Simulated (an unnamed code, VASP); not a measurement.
**Two plane-wave programs on Rh**

```
CELL_PARAMETERS angstrom
1.77659 1.02572 1.45021
-1.77659 1.02572 1.45021
0.00000 -2.05143 1.45021
ATOMIC_POSITIONS crystal
Rh 0.50000 0.50000 0.50000
```

Alike in both runs: functional r2SCAN; k mesh 21 × 21 × 21; occupations gaussian, width 0.1 eV; no spin polarisation.

The unnamed code relaxed the structure, and its values are those at the end. VASP's run is a single point on that final structure, the one shown.

|  | VASP | unnamed code |
| --- | --- | --- |
| version | VASP 6.6.1 | unnamed code |
| potentials or method | VASP PAW PBE potentials, release 64 (Rh_sv_GW) | scalar-relativistic, plane waves, PAW |
| plane-wave cutoff (eV) | 680 | 500 |
| valence electrons in the cell | 17 | 17 |

|  | VASP | unnamed code | unnamed code less VASP |
| --- | --- | --- | --- |
| gap on the k mesh at the Fermi level (eV) | none | none | - |
| pressure (GPa) | 0.1 | 0.0 | -0.10 |

VASP's potentials were made for PBE, not for r2SCAN. A gap of «none» marks a metal or a gap that the smearing closes. The functional is the same, so the differences come from potentials, cutoffs and numerics.
